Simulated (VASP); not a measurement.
# Ca3HgS3 (Pm-3m) in VASP: single point with LDA

Aim: the single point of Ca3HgS3 with LDA.

All numbers are computed with VASP 6.6.1; they aren't measurements. Logs are shortened: lines on timing, memory, paths and dates and some standing lists are left out, and cuts for length are marked.

## 1. The cell of the first run

Symmetry: Pm-3m, No. 221, cubic system. The conventional cell has a = 5.578 Å, b = 5.578 Å, c = 5.578 Å, α = 90.00°, β = 90.00°, γ = 90.00°. Within 3.7 Å of Hg (site symmetry m-3m) lie 6 Ca at 2.79 Å. Ca (site symmetry 4/mmm) has 2 Hg at 2.79 Å and 4 S at 2.79 Å within 3.7 Å. Within 3.7 Å of S (site symmetry 4/mmm) lie 4 Ca at 2.79 Å.

## 2. Single point, LDA

The input, INCAR:

```
PREC = Accurate
ENCUT = 500
EDIFF = 1E-6
ISMEAR = 1
SIGMA = 0.0159
LREAL = F
LASPH = T
NELM = 120
ALGO = Normal
ISIF = 2
LWAVE = F
LCHARG = F
GGA = CA
NBANDS = 39
GGA_COMPAT = F
```

The input, KPOINTS:

```
Automatic mesh
0
Gamma
  4 4 4
```

The input, POSCAR:

```
Ca3HgS3
1.0
    5.5779930000      0.0000000000      0.0000000000
    0.0000000000      5.5779930000      0.0000000000
    0.0000000000      0.0000000000      5.5779930000
Hg Ca S
1 3 3
Direct
    0.0000000000      0.0000000000      0.0000000000
    0.5000000000      0.0000000000      0.0000000000
    0.0000000000      0.5000000000      0.0000000000
    0.0000000000      0.0000000000      0.5000000000
    0.0000000000      0.5000000000      0.5000000000
    0.5000000000      0.0000000000      0.5000000000
    0.5000000000      0.5000000000      0.0000000000
```

Potentials or basis: VASP PAW LDA potentials, release 64 (Hg, Ca_sv, S).

Started as:

```console
> cat potpaw_LDA.64/Hg/POTCAR potpaw_LDA.64/Ca_sv/POTCAR potpaw_LDA.64/S/POTCAR > POTCAR
> mpirun -np 1 vasp_std > vasp.out
```

OUTCAR:

```text
PREC = Accurate
   ENCUT = 500
   EDIFF = 1E-6
   ISMEAR = 1
   LREAL = F
   LASPH = T
   NELM = 120
   ISIF = 2
   GGA = CA

 ion  position               nearest neighbor table
   1  0.000  0.000  0.000-   2 2.79   3 2.79   4 2.79   4 2.79   3 2.79   2 2.79
   2  0.500  0.000  0.000-   1 2.79   6 2.79   7 2.79   6 2.79   7 2.79   1 2.79
   3  0.000  0.500  0.000-   1 2.79   5 2.79   7 2.79   5 2.79   1 2.79   7 2.79
   4  0.000  0.000  0.500-   1 2.79   5 2.79   6 2.79   1 2.79   5 2.79   6 2.79
   5  0.000  0.500  0.500-   3 2.79   4 2.79   3 2.79   4 2.79
   6  0.500  0.000  0.500-   2 2.79   4 2.79   2 2.79   4 2.79
   7  0.500  0.500  0.000-   2 2.79   3 2.79   2 2.79   3 2.79

  LATTYP: Found a simple cubic cell.
 ALAT       =     5.5779930000

  Lattice vectors:

 A1 = (   5.5779930000,   0.0000000000,   0.0000000000)
 A2 = (   0.0000000000,   5.5779930000,   0.0000000000)
 A3 = (   0.0000000000,   0.0000000000,   5.5779930000)

Analysis of symmetry for initial positions (statically):
=====================================================================
 Subroutine PRICEL returns:
 Original cell was already a primitive cell.

 Routine SETGRP: Setting up the symmetry group for a
 simple cubic supercell.

 Subroutine GETGRP returns: Found 48 space group operations
 (whereof 48 operations were pure point group operations)
 out of a pool of 48 trial point group operations.

The static configuration has the point symmetry O_h .

Analysis of symmetry for dynamics (positions and initial velocities):
=====================================================================
 Subroutine PRICEL returns:
 Original cell was already a primitive cell.

 Routine SETGRP: Setting up the symmetry group for a
 simple cubic supercell.

 Subroutine GETGRP returns: Found 48 space group operations
 (whereof 48 operations were pure point group operations)
 out of a pool of 48 trial point group operations.

The dynamic configuration has the point symmetry O_h .

 Subroutine INISYM returns: Found 48 space group operations
 (whereof 48 operations are pure point group operations),
 and found     1 'primitive' translations

----------------------------------------------------------------------------------------

                                     Primitive cell

  volume of cell :     173.5537

  direct lattice vectors                    reciprocal lattice vectors
[... 87 lines left out ...]
   NFREE  =      0    steps in history (QN), initial steepest desc. (CG)
   ISIF   =      2    stress and relaxation
   ISYM   =      2    0-nonsym 1-usesym 2-fastsym
   POTIM  = 0.5000    time-step for ionic-motion
   TEBEG  =    0.0;   TEEND  =   0.0 temperature during run
   PSTRESS=    0.0 pullay stress
   NELECT =      60.0000    total number of electrons
   NUPDOWN=      -1.0000    fix difference up-down
   EMIN   =  10.00;   EMAX   =-10.00  energy-range for DOS
   EFERMI =   0.00;   METHOD = LEGACY
   ISMEAR =     1;   SIGMA  =   0.02  broadening in eV -4-tet -1-fermi 0-gaus
   EFERMI_NEDOS =   21; number of points for ismear=-14 and -15
   IALGO  =     38    algorithm
   IMIX   =      4    mixing-type and parameters
     AMIX     =   0.40;   BMIX     =  1.00
     AMIX_MAG =   1.60;   BMIX_MAG =  1.00
  volume/ion in A,a.u.               =      24.79       167.31
  Fermi-wavevector in a.u.,A,eV,Ry     =   1.148984  2.171265 17.961922  1.320164
  Thomas-Fermi vector in A             =   2.285656
   LORBIT       =      0    0 simple, 1 ext, 2 COOP (PROOUT), +10 PAW based schemes
   GGA     = CA    functional components
   LHFCALC =     F    Hartree Fock is set to
   AEXX    =    0.0000 exact exchange contribution
   IVDW    =     0    specifies the selected vdW correction
   LEPSILON=     F    determine dielectric tensor
   LRPA    =     F    only Hartree local field effects (RPA)
 non-spin polarized calculation
 Methfessel and Paxton  Order N= 1 SIGMA  =   0.02
  energy-cutoff  :      500.00
  volume of cell :      173.55
 maximum number of plane-waves:      4436
 NGX is ok and might be reduce to    42

 number of electron      59.9999993 magnetization

 Free energy of the ion-electron system (eV)
  ---------------------------------------------------
  ext. energy  EPLUGINS =         0.00000000
  ---------------------------------------------------
  free energy    TOTEN  =       -28.19394119 eV

  energy without entropy =      -28.19393808  energy(sigma->0) =      -28.19394015

 E-fermi :   2.5745     XC(G=0):  -9.5594

 val. band max:        2.5627052482   @ k =   0.2500   0.2500   0.2500
 cond. band min:       2.5842955240   @ k =   0.5000   0.5000   0.0000
 fundamental gap:      0.0215902758
 Fermi energy:         2.5744673806

 k-point     1 :       0.0000    0.0000    0.0000
  band No.  band energies     occupation
      1     -37.3208      2.00000
      2     -37.3039      2.00000
      3     -37.3039      2.00000
      4     -18.9869      2.00000
      5     -18.9869      2.00000
      6     -18.9869      2.00000
[... 409 lines left out ...]
     38       7.4733      0.00000
     39       7.4736      0.00000

------------------------ aborting loop because EDIFF is reached ----------------------------------------

  FORCE on cell =-STRESS in cart. coord.  units (eV):
  Direction    XX          YY          ZZ          XY          YZ          ZX
  --------------------------------------------------------------------------------------
  -------------------------------------------------------------------------------------
  Total        1.9324320      1.9324320      1.9324320     -0.0000000     -0.0000000      0.0000000
  in kB       17.8394272     17.8394272     17.8394272     -0.0000000     -0.0000000      0.0000000
  external PRESSURE =      17.8394272 kB  Pullay stress =       0.0000000 kB

 VOLUME and BASIS-vectors are now :
 -----------------------------------------------------------------------------
  energy-cutoff  :      500.00
  volume of cell :      173.55
      direct lattice vectors                 reciprocal lattice vectors
     5.577993000  0.000000000  0.000000000     0.179275951  0.000000000  0.000000000
     0.000000000  5.577993000  0.000000000     0.000000000  0.179275951  0.000000000
     0.000000000  0.000000000  5.577993000     0.000000000  0.000000000  0.179275951

 POSITION                                       TOTAL-FORCE (eV/Angst)
 -----------------------------------------------------------------------------------
      0.00000      0.00000      0.00000         0.000000      0.000000      0.000000
      2.78900      0.00000      0.00000         0.000000      0.000000      0.000000
      0.00000      2.78900      0.00000         0.000000      0.000000      0.000000
      0.00000      0.00000      2.78900         0.000000      0.000000      0.000000
      0.00000      2.78900      2.78900         0.000000      0.000000      0.000000
      2.78900      0.00000      2.78900         0.000000      0.000000      0.000000
      2.78900      2.78900      0.00000         0.000000      0.000000      0.000000
 -----------------------------------------------------------------------------------
    total drift:                                0.000000      0.000000     -0.000000

  FREE ENERGIE OF THE ION-ELECTRON SYSTEM (eV)
  ---------------------------------------------------
  free  energy   TOTEN  =       -28.1939411917 eV

  energy  without entropy=      -28.1939380800  energy(sigma->0) =      -28.19394015
```

OSZICAR:

```text
N       E                     dE             d eps       ncg     rms          rms(c)
DAV:   1     0.533384681839E+03    0.53338E+03   -0.28303E+04   780   0.140E+03
DAV:   2     0.108115937806E+02   -0.52257E+03   -0.50635E+03   875   0.396E+02
DAV:   3    -0.294009925078E+02   -0.40213E+02   -0.39631E+02  1153   0.917E+01
DAV:   4    -0.318120190349E+02   -0.24110E+01   -0.24036E+01  1400   0.188E+01
DAV:   5    -0.318700434910E+02   -0.58024E-01   -0.58063E-01  1089   0.250E+00    0.960E+00
DAV:   6    -0.284183826574E+02    0.34517E+01   -0.83761E+00   925   0.124E+01    0.636E+00
DAV:   7    -0.283174619739E+02    0.10092E+00   -0.19898E+00  1018   0.428E+00    0.409E+00
DAV:   8    -0.285097242161E+02   -0.19226E+00   -0.32177E+00   886   0.378E+00    0.297E+00
DAV:   9    -0.282480587822E+02    0.26167E+00   -0.21740E-01   892   0.210E+00    0.145E+00
DAV:  10    -0.281939088020E+02    0.54150E-01   -0.15294E-01   956   0.105E+00    0.319E-01
DAV:  11    -0.281940052457E+02   -0.96444E-04   -0.98509E-03  1240   0.406E-01    0.123E-01
DAV:  12    -0.281939795745E+02    0.25671E-04   -0.10042E-03  1105   0.963E-02    0.618E-02
DAV:  13    -0.281939582689E+02    0.21306E-04   -0.13966E-04  1032   0.505E-02    0.199E-02
DAV:  14    -0.281939474981E+02    0.10771E-04   -0.23477E-05   929   0.127E-02    0.118E-02
DAV:  15    -0.281939427856E+02    0.47126E-05   -0.11131E-05   896   0.694E-03    0.533E-03
DAV:  16    -0.281939412731E+02    0.15125E-05   -0.53604E-06   706   0.445E-03    0.146E-03
DAV:  17    -0.281939411917E+02    0.81388E-07   -0.51977E-07   600   0.229E-03
   1 F= -.28193941E+02 E0= -.28193940E+02  d E =-.311172E-05
```

stdout:

```text
POSCAR found type information on POSCAR HgCaS
 POSCAR found :  3 types and       7 ions
 scaLAPACK will be used
 LDA part: xc-table for (Slater(with rela. corr.)+CA(PZ))
 , standard interpolation
 POSCAR, INCAR and KPOINTS ok, starting setup
 FFT: planning ... GRIDC
 FFT: planning ... GRID_SOFT
 FFT: planning ... GRID
 WAVECAR not read
 entering main loop
```

Wall time 90 s (1 thread of Intel Xeon 8481C, shared host); peak memory 0.24 GiB.

What came out:

```yaml
Free_energy: -28.1939 eV
Pressure: 1.8 GPa
Band_gap_on_the_k_mesh: zero (bands 30 and 31 overlap by 0.18 eV)
```

Levels at points of the mesh, in eV from the Fermi level:
| k point | band 28 | band 29 | band 30 | band 31 | band 32 | band 33 |
| --- | --- | --- | --- | --- | --- | --- |
| (0.00, 0.00, 0.00) | -0.16 | -0.16 | -0.16 | 1.96 | 1.96 | 1.96 |
| (0.50, 0.00, 0.00) | -0.99 | -0.49 | -0.49 | -0.05 | 1.10 | 1.10 |
| (0.50, 0.50, 0.00) | -1.67 | -1.17 | 0.01 | 0.08 | 0.08 | 0.20 |
| (0.50, 0.50, 0.50) | -1.88 | 0.05 | 0.05 | 0.17 | 0.17 | 0.17 |

Caveat: semilocal functionals underestimate gaps, and a narrow one can read as zero; spin-orbit coupling is left out, which moves the levels of the heavy elements.

The gap in the log of VASP goes by the Fermi energy; the results here count the filled bands.